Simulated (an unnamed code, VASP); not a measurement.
GaP: VASP beside the unnamed code

```
Ga P
1.0
    -0.01451    2.74023    2.76407
     2.74023   -0.01451    2.76407
     2.72572    2.72572    0.00000
Ga P
1 1
Direct
  0.99929 0.99929 0.00071
  0.25071 0.25071 0.24929
```

Change from the starting cell: strained cell.

Alike in both runs: task relaxation of the atoms; functional PBE; k mesh 8 × 8 × 8; occupations gaussian, width 0.02 eV; no spin polarisation.

|  | VASP | unnamed code |
| --- | --- | --- |
| version | VASP 6.6.1 | unnamed code |
| potentials or method | VASP PAW PBE potentials, release 64 (Ga_d, P), cutoff 450 eV | scalar-relativistic, plane waves, PAW |
| valence electrons in the cell | 18 | 18 |

|  | VASP | unnamed code | unnamed code less VASP |
| --- | --- | --- | --- |
| gap on the k mesh at the Fermi level, each at its own relaxed structure (eV) | 1.49 | 1.49 | +0.002 |

The unnamed code's warnings: stress scf threshold loose.

Cost of the runs:

|  | VASP | unnamed code |
| --- | --- | --- |
| wall time | not given | 5.2 s |
| run on | 1 core | 4 threads |
| processor | Intel Xeon 8259CL | Arm Neoverse N1 |
| launch command | `mpirun -np 1 vasp_std > vasp.out` | `dft run input.yaml --threads 4 --pin off --max-ram 10240MiB --backend cpu --events-out ev --progress --plain --runs-dir out` |

Each time is that of a single run on a host shared with other jobs, which can slow it. The unnamed code's time covers its whole relaxation, of 2 steps. The unnamed code was a development build. These times show the scale of the cost.
